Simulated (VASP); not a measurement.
# Be3SbP (Pm-3m) in VASP: further runs

Runs on Be3SbP. Level: PBEsol. Tasks: single point.

Everything below comes from runs of VASP 6.6.1. Logs are shortened: lines on timing, memory, paths and dates and some standing lists are left out, and cuts for length are marked.

## 1. The cell of the first run

It takes space group Pm-3m (No. 221, cubic). Conventional cell: a = 4.047 Å, b = 4.047 Å, c = 4.047 Å, α = 90.00°, β = 90.00°, γ = 90.00°. Be (site symmetry 4/mmm) has 2 P at 2.02 Å within 2.7 Å. Sb (site symmetry m-3m) has 12 Be at 2.86 Å and 8 P at 3.51 Å within 3.8 Å. P (site symmetry m-3m) has 6 Be at 2.02 Å within 2.7 Å.

## 2. Single point, PBEsol

Input file INCAR:

```
SYSTEM = Be3SbP
  PREC = Accurate
  ENCUT = 600
  EDIFF = 1E-6
  ISMEAR = 0
  SIGMA = 0.1
  LREAL = .FALSE.
  LASPH = .TRUE.
  NELM = 120
  ALGO = Normal
  ISIF = 2
  LWAVE = .FALSE.
  LCHARG = .FALSE.
  GGA = PS
  NBANDS = 16
  GGA_COMPAT = .FALSE.
```

Input file KPOINTS:

```
Automatic mesh
0
G
  4 4 4
  0 0 0
```

Input file POSCAR:

```
Be3SbP
1.0
    4.0472639201      0.0000000000      0.0000000000
    0.0000000000      4.0472639201      0.0000000000
    0.0000000000      0.0000000000      4.0472639201
Be Sb P
3 1 1
Direct
    0.0000000000      0.5000000000      0.5000000000
    0.5000000000      0.0000000000      0.5000000000
    0.5000000000      0.5000000000      0.0000000000
    0.0000000000      0.0000000000      0.0000000000
    0.5000000000      0.5000000000      0.5000000000
```

Potentials or basis: VASP PAW PBE potentials, release 64 (Be, Sb, P).

Started as:

```bash
cat potpaw_PBE.64/Be/POTCAR potpaw_PBE.64/Sb/POTCAR potpaw_PBE.64/P/POTCAR > POTCAR
mpirun -np 1 vasp_std > vasp.out
```

OUTCAR:

```text
SYSTEM = Be3SbP
   PREC = Accurate
   ENCUT = 600
   EDIFF = 1E-6
   ISMEAR = 0
   LREAL = .FALSE.
   LASPH = .TRUE.
   NELM = 120
   ISIF = 2
   GGA = PS

 ion  position               nearest neighbor table
   1  0.000  0.500  0.500-   5 2.02   5 2.02   4 2.86   4 2.86   4 2.86   4 2.86
   2  0.500  0.000  0.500-   5 2.02   5 2.02   4 2.86   4 2.86   4 2.86   4 2.86
   3  0.500  0.500  0.000-   5 2.02   5 2.02   4 2.86   4 2.86   4 2.86   4 2.86
   4  0.000  0.000  0.000-   1 2.86   2 2.86   3 2.86   1 2.86   2 2.86   1 2.86   3 2.86   1 2.86
                             2 2.86   3 2.86   2 2.86   3 2.86
   5  0.500  0.500  0.500-   1 2.02   2 2.02   3 2.02   3 2.02   2 2.02   1 2.02

  LATTYP: Found a simple cubic cell.
 ALAT       =     4.0472639201

  Lattice vectors:

 A1 = (   4.0472639201,   0.0000000000,   0.0000000000)
 A2 = (   0.0000000000,   4.0472639201,   0.0000000000)
 A3 = (   0.0000000000,   0.0000000000,   4.0472639201)

Analysis of symmetry for initial positions (statically):
=====================================================================
 Subroutine PRICEL returns:
 Original cell was already a primitive cell.

 Routine SETGRP: Setting up the symmetry group for a
 simple cubic supercell.

 Subroutine GETGRP returns: Found 48 space group operations
 (whereof 48 operations were pure point group operations)
 out of a pool of 48 trial point group operations.

The static configuration has the point symmetry O_h .

Analysis of symmetry for dynamics (positions and initial velocities):
=====================================================================
 Subroutine PRICEL returns:
 Original cell was already a primitive cell.

 Routine SETGRP: Setting up the symmetry group for a
 simple cubic supercell.

 Subroutine GETGRP returns: Found 48 space group operations
 (whereof 48 operations were pure point group operations)
 out of a pool of 48 trial point group operations.

The dynamic configuration has the point symmetry O_h .

 Subroutine INISYM returns: Found 48 space group operations
 (whereof 48 operations are pure point group operations),
 and found     1 'primitive' translations

----------------------------------------------------------------------------------------

                                     Primitive cell

  volume of cell :      66.2956

  direct lattice vectors                    reciprocal lattice vectors
     4.047263920  0.000000000  0.000000000     0.247080502  0.000000000  0.000000000
     0.000000000  4.047263920  0.000000000     0.000000000  0.247080502  0.000000000
     0.000000000  0.000000000  4.047263920     0.000000000  0.000000000  0.247080502

  length of vectors
     4.047263920  4.047263920  4.047263920     0.247080502  0.247080502  0.247080502

  position of ions in fractional coordinates (direct lattice)
     0.000000000  0.500000000  0.500000000
     0.500000000  0.000000000  0.500000000
     0.500000000  0.500000000  0.000000000
     0.000000000  0.000000000  0.000000000
     0.500000000  0.500000000  0.500000000

  ion indices of the primitive-cell ions
   primitive index   ion index
                 1           1
                 2           2
                 3           3
                 4           4
                 5           5

----------------------------------------------------------------------------------------

 KPOINTS: Automatic mesh

Automatic generation of k-mesh.
 Grid dimensions read from file:
 generate k-points for:    4    4    4

 Generating k-lattice:

  Cartesian coordinates                     Fractional coordinates (reciprocal lattice)
     0.061770125  0.000000000  0.000000000     0.250000000  0.000000000  0.000000000
     0.000000000  0.061770125  0.000000000     0.000000000  0.250000000  0.000000000
     0.000000000  0.000000000  0.061770125     0.000000000  0.000000000  0.250000000

  Length of vectors
     0.061770125  0.061770125  0.061770125

  Shift w.r.t. Gamma in fractional coordinates (k-lattice)
     0.000000000  0.000000000  0.000000000

 Subroutine IBZKPT returns following result:
 ===========================================

 Found     10 irreducible k-points:

 Following reciprocal coordinates:
            Coordinates               Weight
  0.000000  0.000000  0.000000      1.000000
  0.250000  0.000000  0.000000      6.000000
  0.500000  0.000000  0.000000      3.000000
  0.250000  0.250000  0.000000     12.000000
  0.500000  0.250000  0.000000     12.000000
  0.500000  0.500000  0.000000      3.000000
  0.250000  0.250000  0.250000      8.000000
  0.500000  0.250000  0.250000     12.000000
  0.500000  0.500000  0.250000      6.000000
  0.500000  0.500000  0.500000      1.000000
   k-points           NKPTS =     10   k-points in BZ     NKDIM =     10   number of bands    NBANDS=     16
   number of dos      NEDOS =    301   number of ions     NIONS =      5
   total plane-waves  NPLWV =  32768
   dimension x,y,z NGX =    32 NGY =   32 NGZ =   32
   dimension x,y,z NGXF=    64 NGYF=   64 NGZF=   64
   ions per type =               3   1   1
   NGX,Y,Z   is equivalent  to a cutoff of  13.14, 13.14, 13.14 a.u.
   NGXF,Y,Z  is equivalent  to a cutoff of  26.29, 26.29, 26.29 a.u.
 SYSTEM =  Be3SbP
   PREC   = accura    normal or accurate (medium, high low for compatibility)
   ISTART =      0    job   : 0-new  1-cont  2-samecut
   ICHARG =      2    charge: 1-file 2-atom 10-const
   ISPIN  =      1    spin polarized calculation?
   LNONCOLLINEAR =      F non collinear calculations
   LSORBIT =      F    spin-orbit coupling
   LASPH  =      T    aspherical Exc in radial PAW
   ENCUT  =  600.0 eV  44.10 Ry    6.64 a.u.   8.08  8.08  8.08*2*pi/ulx,y,z
   NELM   =    120;   NELMIN=  2; NELMDL= -5     # of ELM steps
   EDIFF  = 0.1E-05   stopping-criterion for ELM
   LREAL  =      F    real-space projection
   EDIFFG = 0.1E-04   stopping-criterion for IOM
   NSW    =      0    number of steps for IOM
   IBRION =     -1    ionic relax: 0-MD 1-quasi-New 2-CG
   NFREE  =      0    steps in history (QN), initial steepest desc. (CG)
   ISIF   =      2    stress and relaxation
   ISYM   =      2    0-nonsym 1-usesym 2-fastsym
   POTIM  = 0.5000    time-step for ionic-motion
   TEBEG  =    0.0;   TEEND  =   0.0 temperature during run
   PSTRESS=    0.0 pullay stress
   NELECT =      16.0000    total number of electrons
   NUPDOWN=      -1.0000    fix difference up-down
   EMIN   =  10.00;   EMAX   =-10.00  energy-range for DOS
   EFERMI =   0.00;   METHOD = LEGACY
   ISMEAR =     0;   SIGMA  =   0.10  broadening in eV -4-tet -1-fermi 0-gaus
   EFERMI_NEDOS =   21; number of points for ismear=-14 and -15
   IALGO  =     38    algorithm
   IMIX   =      4    mixing-type and parameters
     AMIX     =   0.40;   BMIX     =  1.00
     AMIX_MAG =   1.60;   BMIX_MAG =  1.00
  volume/ion in A,a.u.               =      13.26        89.48
  Fermi-wavevector in a.u.,A,eV,Ry     =   1.019264  1.926129 14.135077  1.038899
  Thomas-Fermi vector in A             =   2.152768
   LORBIT       =      0    0 simple, 1 ext, 2 COOP (PROOUT), +10 PAW based schemes
   GGA     = PS    functional components
   LHFCALC =     F    Hartree Fock is set to
   AEXX    =    0.0000 exact exchange contribution
   IVDW    =     0    specifies the selected vdW correction
   LEPSILON=     F    determine dielectric tensor
   LRPA    =     F    only Hartree local field effects (RPA)
 non-spin polarized calculation
 Gauss-broadening in eV      SIGMA  =   0.10
  energy-cutoff  :      600.00
  volume of cell :       66.30
 maximum number of plane-waves:      2272
   NGX = 17   NGY = 17   NGZ = 17

 number of electron      15.9999998 magnetization

 Free energy of the ion-electron system (eV)
  ---------------------------------------------------
  ext. energy  EPLUGINS =         0.00000000
  ---------------------------------------------------
  free energy    TOTEN  =       -19.67949183 eV

  energy without entropy =      -19.67424958  energy(sigma->0) =      -19.67687071

 E-fermi :   7.9790     XC(G=0): -10.5690

 val. band max:        7.9455660008   @ k =   0.5000   0.5000   0.0000
 cond. band min:       8.4573853526   @ k =   0.5000   0.5000   0.0000
 fundamental gap:      0.5118193518
 Fermi energy:         7.9790472780

 k-point     1 :       0.0000    0.0000    0.0000
  band No.  band energies     occupation
      1      -5.7928      2.00000
      2      -0.2183      2.00000
      3       1.9713      2.00000
      4       1.9713      2.00000
      5       1.9713      2.00000
      6       7.4398      2.00000
[... 8 lines left out ...]
     15      14.2073      0.00000
     16      14.2073      0.00000

 k-point     2 :       0.2500    0.0000    0.0000
  band No.  band energies     occupation
      1      -5.4279      2.00000
      2      -1.5570      2.00000
      3       2.3423      2.00000
      4       2.3423      2.00000
      5       2.9036      2.00000
      6       6.4352      2.00000
[... 8 lines left out ...]
     15      14.5678      0.00000
     16      15.5894      0.00000

 k-point     3 :       0.5000    0.0000    0.0000
  band No.  band energies     occupation
      1      -4.8435      2.00000
      2      -2.7631      2.00000
      3       2.8659      2.00000
      4       2.8659      2.00000
      5       4.2393      2.00000
      6       4.6740      2.00000
[... 8 lines left out ...]
     15      13.7062      0.00000
     16      14.8636      0.00000
[... 96 lines left out ...]
 k-point     9 :       0.5000    0.5000    0.2500
  band No.  band energies     occupation
      1      -4.3796      2.00000
      2      -0.8909      2.00000
      3       0.9057      2.00000
      4       0.9057      2.00000
      5       2.6468      2.00000
      6       4.7987      2.00000
[... 8 lines left out ...]
     15      15.1643      0.00000
     16      15.5234      0.00000

 k-point    10 :       0.5000    0.5000    0.5000
  band No.  band energies     occupation
      1      -4.2908      2.00000
      2      -0.1555      2.00000
      3       2.0754      2.00000
      4       2.0754      2.00000
      5       2.0754      2.00000
      6       2.8995      2.00000
[... 8 lines left out ...]
     15      15.8364      0.00000
     16      15.8366      0.00000

------------------------ aborting loop because EDIFF is reached ----------------------------------------

  FORCE on cell =-STRESS in cart. coord.  units (eV):
  Direction    XX          YY          ZZ          XY          YZ          ZX
  --------------------------------------------------------------------------------------
  -------------------------------------------------------------------------------------
  Total        5.3398617      5.3398617      5.3398617      0.0000000      0.0000000      0.0000000
  in kB      129.0494081    129.0494081    129.0494081      0.0000000      0.0000000      0.0000000
  external PRESSURE =     129.0494081 kB  Pullay stress =       0.0000000 kB

 VOLUME and BASIS-vectors are now :
 -----------------------------------------------------------------------------
  energy-cutoff  :      600.00
  volume of cell :       66.30
      direct lattice vectors                 reciprocal lattice vectors
     4.047263920  0.000000000  0.000000000     0.247080502  0.000000000  0.000000000
     0.000000000  4.047263920  0.000000000     0.000000000  0.247080502  0.000000000
     0.000000000  0.000000000  4.047263920     0.000000000  0.000000000  0.247080502

 POSITION                                       TOTAL-FORCE (eV/Angst)
 -----------------------------------------------------------------------------------
      0.00000      2.02363      2.02363         0.000000      0.000000      0.000000
      2.02363      0.00000      2.02363         0.000000      0.000000      0.000000
      2.02363      2.02363      0.00000         0.000000      0.000000      0.000000
      0.00000      0.00000      0.00000         0.000000      0.000000      0.000000
      2.02363      2.02363      2.02363         0.000000      0.000000      0.000000
 -----------------------------------------------------------------------------------
    total drift:                                0.000000     -0.000000     -0.000000

  FREE ENERGIE OF THE ION-ELECTRON SYSTEM (eV)
  ---------------------------------------------------
  free  energy   TOTEN  =       -19.6794918304 eV

  energy  without entropy=      -19.6742495835  energy(sigma->0) =      -19.67687071
```

Wall time 6.5 s (1 thread of Intel Xeon 8481C, shared host); peak memory 0.18 GiB.

Results:

```yaml
Free_energy: -19.6795 eV
Pressure: 12.9 GPa
Band_gap_on_the_k_mesh: zero (bands 8 and 9 overlap by 0.69 eV)
```

Caveat: the k points lie up to 0.39 Å⁻¹ apart, too coarse for converged energies and pressures of a metal; the PAW data sets were made with another functional, which shifts forces and pressure a little; spin-orbit coupling is left out, which moves the levels of the heavy elements.

## 3. Single point, PBEsol

This run uses another cell than the first one, of 14.84 Å³/atom.

Input file INCAR:

```
SYSTEM = Be3SbP
ALGO = Normal
EDIFF = 1E-6
ENCUT = 600
GGA = PS
GGA_COMPAT = .False.
ISIF = 2
ISMEAR = 0
LASPH = .True.
LCHARG = .False.
LREAL = .False.
LWAVE = .False.
NBANDS = 16
NELM = 120
PREC = Accurate
SIGMA = 0.1
```

Input file KPOINTS:

```
k-points
0
Gamma
  6 6 6
  0 0 0
```

Edit POSCAR of step 2 so:

```diff
@@ -2,5 +2,5 @@
 1.0
-    4.0472639201      0.0000000000      0.0000000000
-    0.0000000000      4.0472639201      0.0000000000
-    0.0000000000      0.0000000000      4.0472639201
+    4.2018056554      0.0000000000      0.0000000000
+    0.0000000000      4.2018056554      0.0000000000
+    0.0000000000      0.0000000000      4.2018056554
 Be Sb P
```

Potentials or basis: VASP PAW PBE potentials, release 64 (Be, Sb, P).

Started as:

```bash
cat potpaw_PBE.64/Be/POTCAR potpaw_PBE.64/Sb/POTCAR potpaw_PBE.64/P/POTCAR > POTCAR
mpirun -np 1 vasp_std > vasp.out
```

OUTCAR:

```text
SYSTEM = Be3SbP
   EDIFF = 1E-6
   ENCUT = 600
   GGA = PS
   ISIF = 2
   ISMEAR = 0
   LASPH = .True.
   LREAL = .False.
   NELM = 120
   PREC = Accurate

 ion  position               nearest neighbor table
   1  0.000  0.500  0.500-   5 2.10   5 2.10   4 2.97   4 2.97   4 2.97   4 2.97
   2  0.500  0.000  0.500-   5 2.10   5 2.10   4 2.97   4 2.97   4 2.97   4 2.97
   3  0.500  0.500  0.000-   5 2.10   5 2.10   4 2.97   4 2.97   4 2.97   4 2.97
   4  0.000  0.000  0.000-   1 2.97   2 2.97   3 2.97   1 2.97   2 2.97   1 2.97   3 2.97   1 2.97
                             2 2.97   3 2.97   2 2.97   3 2.97
   5  0.500  0.500  0.500-   1 2.10   2 2.10   3 2.10   3 2.10   2 2.10   1 2.10

  LATTYP: Found a simple cubic cell.
 ALAT       =     4.2018056554

  Lattice vectors:

 A1 = (   4.2018056554,   0.0000000000,   0.0000000000)
 A2 = (   0.0000000000,   4.2018056554,   0.0000000000)
 A3 = (   0.0000000000,   0.0000000000,   4.2018056554)

Analysis of symmetry for initial positions (statically):
=====================================================================
[... 177 lines left out ...]
 cond. band min:       7.1353672401   @ k =   0.1667   0.1667   0.0000
 fundamental gap:      0.2543549086
 Fermi energy:         7.0794290997

 k-point     1 :       0.0000    0.0000    0.0000
  band No.  band energies     occupation
      1      -6.2756      2.00000
      2      -1.3874      2.00000
      3       1.2774      2.00000
      4       1.2774      2.00000
      5       1.2774      2.00000
      6       6.2480      2.00000
[... 357 lines left out ...]
      3       1.2058      2.00000
      4       1.2058      2.00000
      5       1.2058      2.00000
      6       2.3135      2.00000
[... 8 lines left out ...]
     15      13.8990      0.00000
     16      13.8991      0.00000

------------------------ aborting loop because EDIFF is reached ----------------------------------------

  FORCE on cell =-STRESS in cart. coord.  units (eV):
  Direction    XX          YY          ZZ          XY          YZ          ZX
  --------------------------------------------------------------------------------------
  -------------------------------------------------------------------------------------
  Total        0.2851862      0.2851862      0.2851862      0.0000000      0.0000000      0.0000000
  in kB        6.1592980      6.1592980      6.1592980      0.0000000      0.0000000      0.0000000
  external PRESSURE =       6.1592980 kB  Pullay stress =       0.0000000 kB

 VOLUME and BASIS-vectors are now :
 -----------------------------------------------------------------------------
  energy-cutoff  :      600.00
  volume of cell :       74.18
      direct lattice vectors                 reciprocal lattice vectors
     4.201805655  0.000000000  0.000000000     0.237992921  0.000000000  0.000000000
     0.000000000  4.201805655  0.000000000     0.000000000  0.237992921  0.000000000
     0.000000000  0.000000000  4.201805655     0.000000000  0.000000000  0.237992921

 POSITION                                       TOTAL-FORCE (eV/Angst)
 -----------------------------------------------------------------------------------
      0.00000      2.10090      2.10090         0.000000      0.000000      0.000000
      2.10090      0.00000      2.10090         0.000000      0.000000      0.000000
      2.10090      2.10090      0.00000         0.000000      0.000000      0.000000
      0.00000      0.00000      0.00000         0.000000      0.000000      0.000000
      2.10090      2.10090      2.10090         0.000000      0.000000      0.000000
 -----------------------------------------------------------------------------------
    total drift:                               -0.000000      0.000000      0.000000

  FREE ENERGIE OF THE ION-ELECTRON SYSTEM (eV)
  ---------------------------------------------------
  free  energy   TOTEN  =       -19.9900506015 eV

  energy  without entropy=      -19.9860022371  energy(sigma->0) =      -19.98802642
```

Wall time 25 s (1 thread of Intel Xeon 8481C, shared host); peak memory 0.21 GiB.

What came out:

- Free energy: -19.9901 eV
- Pressure: 0.6 GPa
- Band gap on the k mesh: zero (bands 8 and 9 overlap by 0.42 eV)

Caveat: semilocal functionals underestimate gaps, and a narrow one can read as zero; the PAW data sets were made with another functional, which shifts forces and pressure a little; spin-orbit coupling is left out, which moves the levels of the heavy elements.

The gap in the log of VASP goes by the Fermi energy; the results here count the filled bands.